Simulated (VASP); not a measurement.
MgO, 4 atoms in the cell. The cell holds a slab with vacuum, 4 atoms: a = 3.295 Å, b = 3.295 Å, c = 17.500 Å, α = 90.00°, β = 90.00°, γ = 120.00°. 

```yaml
Program: VASP 6.6.1
Task: single point
Functional: PBE
Dispersion: D3(BJ)
Potentials_or_basis: VASP PAW PBE potentials, release 64 (Mg, O)
Cutoff: 520 eV
k_mesh: 9 × 9 × 1
Occupations: gaussian, width 0.05 eV
Spin: no spin polarisation
Dipole_correction: yes
Further_INCAR_settings: ALGO = Normal; EDIFF = 1e-06; NBANDS = 16; NELMDL = -8
```

Potentials or basis: VASP PAW PBE potentials, release 64 (Mg, O).

Run with:

```sh
$ cat potpaw_PBE.64/Mg/POTCAR potpaw_PBE.64/O/POTCAR > POTCAR
$ mpirun -np 1 vasp_std > vasp.out
```

Hardware: 1 thread of AMD EPYC 7R43 64-Core Processor (Zen 3) (shared host).

Task: Estimate the wall time of this run.

Result: Wall time 65 s on 1 thread of AMD EPYC 7R43 64-Core Processor (Zen 3), on a shared host, peak memory 0.28 GiB. Counts: scf iterations 23, k points 12.
